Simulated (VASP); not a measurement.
# ZnSiP2 (I-42d) in VASP: a series of runs

The runs below take ZnSiP2 through single point, with PBE.

Program: VASP 6.6.1. These are calculated values, not measurements. Logs are shortened: lines on timing, memory, paths and dates and some standing lists are left out, and cuts for length are marked.

### Step 1. The cell of the first run

Symmetry: I-42d, No. 122, tetragonal system. The conventional cell has a = 5.377 Å, b = 5.377 Å, c = 10.468 Å, α = 90.00°, β = 90.00°, γ = 90.00°. Zn (site symmetry -4) has 4 P at 2.36 Å within 3.1 Å. P (site symmetry 2) has 2 Si at 2.26 Å and 2 Zn at 2.36 Å within 3.0 Å. Si (site symmetry -4) has 4 P at 2.26 Å within 3.0 Å.

### Step 2. Single point, PBE

Input file INCAR:

```
PREC = Accurate ; ENCUT = 500
EDIFF = 1E-6 ; ISMEAR = 0
SIGMA = 0.01 ; LREAL = False
LASPH = True ; NELM = 120
ALGO = Normal ; ISIF = 2
LWAVE = False ; LCHARG = False
GGA = PE ; NBANDS = 36
GGA_COMPAT = False
```

Input file KPOINTS:

```
regular mesh
0
Gamma
  4 4 4
```

Input file POSCAR:

```
ZnSiP2
1.0
   -2.6884956339      2.6884956339      5.2338435169
    2.6884956339     -2.6884956339      5.2338435169
    2.6884956339      2.6884956339     -5.2338435169
Zn P Si
2 4 2
Direct
    0.0000000000      0.0000000000      0.0000000000
    0.7500000000      0.2500000000      0.5000000000
    0.3750000000      0.3918255494      0.5168255494
    0.1418255494      0.6250000000      0.0168255494
    0.8750000000      0.8581744506      0.4831744506
    0.6081744506      0.1250000000     -0.0168255494
    0.5000000000      0.5000000000      0.0000000000
    0.2500000000      0.7500000000      0.5000000000
```

Potentials or basis: VASP PAW PBE potentials, release 64 (Zn, P, Si).

The run is started by

```sh
> cat potpaw_PBE.64/Zn/POTCAR potpaw_PBE.64/P/POTCAR potpaw_PBE.64/Si/POTCAR > POTCAR
> mpirun -np 1 vasp_std > vasp.out
```

OUTCAR:

```text
PREC = Accurate
   ENCUT = 500
   EDIFF = 1E-6
   ISMEAR = 0
   LREAL = False
   LASPH = True
   NELM = 120
   ISIF = 2
   GGA = PE

 ion  position               nearest neighbor table
   1  0.000  0.000  0.000-   4 2.36   3 2.36   6 2.36   5 2.36
   2  0.750  0.250  0.500-   3 2.36   4 2.36   5 2.36   6 2.36
   3  0.375  0.392  0.517-   7 2.26   8 2.26   2 2.36   1 2.36
   4  0.142  0.625  0.017-   7 2.26   8 2.26   1 2.36   2 2.36
   5  0.875  0.858  0.483-   7 2.26   8 2.26   1 2.36   2 2.36
   6  0.608  0.125  0.983-   7 2.26   8 2.26   2 2.36   1 2.36
   7  0.500  0.500  0.000-   3 2.26   4 2.26   5 2.26   6 2.26
   8  0.250  0.750  0.500-   3 2.26   4 2.26   5 2.26   6 2.26

  LATTYP: Found a body centered tetragonal cell.
 ALAT       =     5.3769912678
 C/A-ratio  =     1.9467554460

  Lattice vectors:

 A1 = (  -2.6884956339,   2.6884956339,   5.2338435169)
 A2 = (   2.6884956339,  -2.6884956339,   5.2338435169)
 A3 = (   2.6884956339,   2.6884956339,  -5.2338435169)

Analysis of symmetry for initial positions (statically):
=====================================================================
 Subroutine PRICEL returns:
 Original cell was already a primitive cell.

 Routine SETGRP: Setting up the symmetry group for a
 body centered tetragonal supercell.

 Subroutine GETGRP returns: Found  8 space group operations
 (whereof  4 operations were pure point group operations)
 out of a pool of 16 trial point group operations.

The static configuration has the point symmetry S_4 .
 The point group associated with its full space group is D_2d.

Analysis of symmetry for dynamics (positions and initial velocities):
=====================================================================
 Subroutine PRICEL returns:
 Original cell was already a primitive cell.

 Routine SETGRP: Setting up the symmetry group for a
 body centered tetragonal supercell.

 Subroutine GETGRP returns: Found  8 space group operations
 (whereof  4 operations were pure point group operations)
 out of a pool of 16 trial point group operations.

The dynamic configuration has the point symmetry S_4 .
 The point group associated with its full space group is D_2d.

 Subroutine INISYM returns: Found  8 space group operations
 (whereof  4 operations are pure point group operations),
 and found     1 'primitive' translations

----------------------------------------------------------------------------------------

                                     Primitive cell

  volume of cell :     151.3211

  direct lattice vectors                    reciprocal lattice vectors
    -2.688495634  2.688495634  5.233843517     0.000000000  0.185977613  0.095532088
     2.688495634 -2.688495634  5.233843517     0.185977613  0.000000000  0.095532088
     2.688495634  2.688495634 -5.233843517     0.185977613  0.185977613  0.000000000

  length of vectors
     6.469090779  6.469090779  6.469090779     0.209079058  0.209079058  0.263012062

  position of ions in fractional coordinates (direct lattice)
     0.000000000  0.000000000  0.000000000
     0.750000000  0.250000000  0.500000000
     0.375000000  0.391825549  0.516825549
     0.141825549  0.625000000  0.016825549
     0.875000000  0.858174451  0.483174451
     0.608174451  0.125000000  0.983174451
     0.500000000  0.500000000  0.000000000
     0.250000000  0.750000000  0.500000000

  ion indices of the primitive-cell ions
   primitive index   ion index
                 1           1
                 2           2
                 3           3
                 4           4
                 5           5
                 6           6
                 7           7
                 8           8

----------------------------------------------------------------------------------------

 KPOINTS: regular mesh

Automatic generation of k-mesh.
 Grid dimensions read from file:
 generate k-points for:    4    4    4

 Generating k-lattice:

  Cartesian coordinates                     Fractional coordinates (reciprocal lattice)
     0.000000000  0.046494403  0.023883022     0.250000000  0.000000000  0.000000000
     0.046494403  0.000000000  0.023883022     0.000000000  0.250000000  0.000000000
     0.046494403  0.046494403  0.000000000     0.000000000  0.000000000  0.250000000

  Length of vectors
     0.052269764  0.052269764  0.065753016

  Shift w.r.t. Gamma in fractional coordinates (k-lattice)
     0.000000000  0.000000000  0.000000000

 Subroutine IBZKPT returns following result:
 ===========================================

 Found     13 irreducible k-points:

 Following reciprocal coordinates:
            Coordinates               Weight
  0.000000  0.000000  0.000000      1.000000
  0.250000  0.000000  0.000000      8.000000
  0.500000  0.000000  0.000000      4.000000
  0.250000  0.250000  0.000000      8.000000
  0.500000  0.250000  0.000000     16.000000
 -0.250000  0.250000  0.000000      4.000000
  0.500000  0.500000  0.000000      2.000000
  0.250000  0.250000  0.250000      2.000000
 -0.250000  0.250000  0.250000      4.000000
  0.500000  0.500000  0.250000      4.000000
 -0.250000  0.500000  0.250000      8.000000
 -0.250000 -0.250000  0.250000      2.000000
  0.500000  0.500000  0.500000      1.000000
   k-points           NKPTS =     13   k-points in BZ     NKDIM =     13   number of bands    NBANDS=     36
   number of dos      NEDOS =    301   number of ions     NIONS =      8
   total plane-waves  NPLWV = 110592
   dimension x,y,z NGX =    48 NGY =   48 NGZ =   48
   dimension x,y,z NGXF=    96 NGYF=   96 NGZF=   96
   ions per type =               2   4   2
   NGX,Y,Z   is equivalent  to a cutoff of  12.34, 12.34, 12.34 a.u.
   NGXF,Y,Z  is equivalent  to a cutoff of  24.67, 24.67, 24.67 a.u.
 SYSTEM =  unknown system
   PREC   = accura    normal or accurate (medium, high low for compatibility)
   ISTART =      0    job   : 0-new  1-cont  2-samecut
   ICHARG =      2    charge: 1-file 2-atom 10-const
   ISPIN  =      1    spin polarized calculation?
   LNONCOLLINEAR =      F non collinear calculations
   LSORBIT =      F    spin-orbit coupling
   LASPH  =      T    aspherical Exc in radial PAW
   ENCUT  =  500.0 eV  36.75 Ry    6.06 a.u.  11.79 11.79 11.79*2*pi/ulx,y,z
   NELM   =    120;   NELMIN=  2; NELMDL= -5     # of ELM steps
   EDIFF  = 0.1E-05   stopping-criterion for ELM
   LREAL  =      F    real-space projection
   EDIFFG = 0.1E-04   stopping-criterion for IOM
   NSW    =      0    number of steps for IOM
   IBRION =     -1    ionic relax: 0-MD 1-quasi-New 2-CG
   NFREE  =      0    steps in history (QN), initial steepest desc. (CG)
   ISIF   =      2    stress and relaxation
   ISYM   =      2    0-nonsym 1-usesym 2-fastsym
   POTIM  = 0.5000    time-step for ionic-motion
   TEBEG  =    0.0;   TEEND  =   0.0 temperature during run
   PSTRESS=    0.0 pullay stress
   NELECT =      52.0000    total number of electrons
   NUPDOWN=      -1.0000    fix difference up-down
   EMIN   =  10.00;   EMAX   =-10.00  energy-range for DOS
   EFERMI =   0.00;   METHOD = LEGACY
   ISMEAR =     0;   SIGMA  =   0.01  broadening in eV -4-tet -1-fermi 0-gaus
   EFERMI_NEDOS =   21; number of points for ismear=-14 and -15
   IALGO  =     38    algorithm
   IMIX   =      4    mixing-type and parameters
     AMIX     =   0.40;   BMIX     =  1.00
     AMIX_MAG =   1.60;   BMIX_MAG =  1.00
  volume/ion in A,a.u.               =      18.92       127.65
  Fermi-wavevector in a.u.,A,eV,Ry     =   1.146682  2.166914 17.890008  1.314879
  Thomas-Fermi vector in A             =   2.283365
   LORBIT       =      0    0 simple, 1 ext, 2 COOP (PROOUT), +10 PAW based schemes
   GGA     = PE    functional components
   LHFCALC =     F    Hartree Fock is set to
   AEXX    =    0.0000 exact exchange contribution
   IVDW    =     0    specifies the selected vdW correction
   LEPSILON=     F    determine dielectric tensor
   LRPA    =     F    only Hartree local field effects (RPA)
 non-spin polarized calculation
 Gauss-broadening in eV      SIGMA  =   0.01
  energy-cutoff  :      500.00
  volume of cell :      151.32
 maximum number of plane-waves:      3856
   NGX = 23   NGY = 23   NGZ = 23

 number of electron      52.0000017 magnetization

 Free energy of the ion-electron system (eV)
  ---------------------------------------------------
  ext. energy  EPLUGINS =         0.00000000
  ---------------------------------------------------
  free energy    TOTEN  =       -37.17919383 eV

  energy without entropy =      -37.17919383  energy(sigma->0) =      -37.17919383

 E-fermi :   4.6960     XC(G=0):  -9.8010

 val. band max:        4.6324775705   @ k =   0.0000   0.0000   0.0000
 cond. band min:       5.9473848895   @ k =   0.0000   0.0000   0.0000
 fundamental gap:      1.3149073190
 Fermi energy:         4.6960391708

 k-point     1 :       0.0000    0.0000    0.0000
  band No.  band energies     occupation
      1      -8.4116      2.00000
      2      -5.4789      2.00000
      3      -5.4724      2.00000
      4      -5.4724      2.00000
      5      -3.9544      2.00000
      6      -2.1723      2.00000
[... 28 lines left out ...]
     35       9.8527      0.00000
     36      10.2476      0.00000

 k-point     2 :       0.2500    0.0000    0.0000
  band No.  band energies     occupation
      1      -8.1355      2.00000
      2      -6.0725      2.00000
      3      -5.6560      2.00000
      4      -5.5779      2.00000
      5      -3.4488      2.00000
      6      -2.3550      2.00000
[... 28 lines left out ...]
     35       9.6817      0.00000
     36      10.5514      0.00000
[... 388 lines left out ...]
     35       9.3523      0.00000
     36       9.3523      0.00000

 k-point    13 :       0.5000    0.5000    0.5000
  band No.  band energies     occupation
      1      -7.4253      2.00000
      2      -7.4253      2.00000
      3      -5.5177      2.00000
      4      -5.5177      2.00000
      5      -2.7239      2.00000
      6      -2.7239      2.00000
[... 28 lines left out ...]
     35      11.0572      0.00000
     36      11.0576      0.00000

------------------------ aborting loop because EDIFF is reached ----------------------------------------

  FORCE on cell =-STRESS in cart. coord.  units (eV):
  Direction    XX          YY          ZZ          XY          YZ          ZX
  --------------------------------------------------------------------------------------
  -------------------------------------------------------------------------------------
  Total        1.9003821      1.9003821      1.8087625      0.0000000     -0.0000000      0.0000000
  in kB       20.1211183     20.1211183     19.1510564      0.0000000     -0.0000000      0.0000000
  external PRESSURE =      19.7977644 kB  Pullay stress =       0.0000000 kB

 VOLUME and BASIS-vectors are now :
 -----------------------------------------------------------------------------
  energy-cutoff  :      500.00
  volume of cell :      151.32
      direct lattice vectors                 reciprocal lattice vectors
    -2.688495634  2.688495634  5.233843517     0.000000000  0.185977613  0.095532088
     2.688495634 -2.688495634  5.233843517     0.185977613  0.000000000  0.095532088
     2.688495634  2.688495634 -5.233843517     0.185977613  0.185977613  0.000000000

 POSITION                                       TOTAL-FORCE (eV/Angst)
 -----------------------------------------------------------------------------------
      0.00000      0.00000      0.00000        -0.000000     -0.000000     -0.000000
      0.00000      2.68850      2.61692        -0.000000     -0.000000     -0.000000
      1.43472      1.34425      1.30846         0.019462     -0.000000      0.000000
      1.34425     -1.25378      3.92538         0.000000      0.019462      0.000000
      1.25378      1.34425      6.54230        -0.019462     -0.000000     -0.000000
      1.34425      3.94227     -1.30846         0.000000     -0.019462     -0.000000
      0.00000      0.00000      5.23384         0.000000     -0.000000      0.000000
      2.68850      0.00000      2.61692         0.000000     -0.000000      0.000000
 -----------------------------------------------------------------------------------
    total drift:                               -0.000001     -0.000001     -0.000003

  FREE ENERGIE OF THE ION-ELECTRON SYSTEM (eV)
  ---------------------------------------------------
  free  energy   TOTEN  =       -37.1791938314 eV

  energy  without entropy=      -37.1791938314  energy(sigma->0) =      -37.17919383
```

Run time: 44 s. Hardware: 1 thread of Intel Xeon 6975P-C (Granite Rapids), shared host; peak memory 0.34 GiB.

Results:

| Item | Value |
| --- | --- |
| Free energy | -37.1792 eV |
| Pressure | 2.0 GPa |
| Largest force | 0.019 eV/Å |
| Band gap on the k mesh | 1.31 eV |

Forces in eV/Å, atoms in the order of the input:
```
Zn   0.000  0.000  0.000
Zn   0.000  0.000  0.000
P    0.019  0.000  0.000
P    0.000  0.019  0.000
P   -0.019  0.000  0.000
P    0.000 -0.019  0.000
Si   0.000  0.000  0.000
Si   0.000  0.000  0.000
```

Stress tensor (GPa, compression positive):
```
2.01 0.00 0.00
0.00 2.01 0.00
0.00 0.00 1.92
```

A k mesh can miss the band edges.

### Step 3. Single point, PBE

Input file INCAR:

```
SYSTEM = ZnSiP2
ALGO     = Normal         ! electronic algorithm
EDIFF    = 1E-6           ! SCF threshold, eV
ENCUT    = 500            ! plane-wave cutoff, eV
GGA      = PE             ! functional
GGA_COMPAT= .FALSE.      
ISIF     = 2              ! what is computed and relaxed
ISMEAR   = -1             ! smearing method
LASPH    = .TRUE.         ! aspherical terms in the spheres
LCHARG   = .FALSE.        ! write CHGCAR
LREAL    = .FALSE.        ! projectors in reciprocal space
LWAVE    = .FALSE.        ! write WAVECAR
NBANDS   = 36             ! bands
NELM     = 120            ! most SCF steps
PREC     = Accurate       ! precision mode
SIGMA    = 0.02           ! smearing width, eV
```

Input file KPOINTS:

```
k-points
0
G
  6 6 6
  0 0 0
```

POSCAR is that of step 2.

Potentials or basis: VASP PAW PBE potentials, release 64 (Zn, P, Si).

The run is started by

```sh
> cat potpaw_PBE.64/Zn/POTCAR potpaw_PBE.64/P/POTCAR potpaw_PBE.64/Si/POTCAR > POTCAR
> mpirun -np 1 vasp_std > vasp.out
```

Run time: 1.7 min. Hardware: 1 thread of Intel Xeon 6975P-C (Granite Rapids), shared host; peak memory 0.39 GiB.

Results (log left out):

| Quantity | Value |
| --- | --- |
| Free energy | -37.1837 eV |
| Pressure | 2.0 GPa |
| Largest force | 0.014 eV/Å |
| Band gap on the k mesh | 1.32 eV |

Forces in eV/Å, atoms in the order of the input:
```
Zn   0.000  0.000  0.000
Zn   0.000  0.000  0.000
P    0.014  0.000  0.000
P    0.000  0.014  0.000
P   -0.014  0.000  0.000
P    0.000 -0.014  0.000
Si   0.000  0.000  0.000
Si   0.000  0.000  0.000
```

Levels at points of the mesh, in eV from the valence-band top:
```csv
k point,band 23,band 24,band 25,band 26,band 27,band 28,band 29,band 30
"(0.00, 0.00, 0.00)",-2.34,-0.13,-0.13,0.00,1.32,1.90,2.62,3.31
"(0.50, 0.00, 0.00)",-2.17,-1.75,-1.45,-0.79,2.75,2.88,2.98,4.22
"(0.50, 0.50, 0.00)",-1.04,-1.04,-0.55,-0.55,1.99,1.99,3.16,3.16
"(0.50, 0.50, 0.50)",-1.89,-1.89,-1.12,-1.12,1.53,1.53,1.71,1.71
```
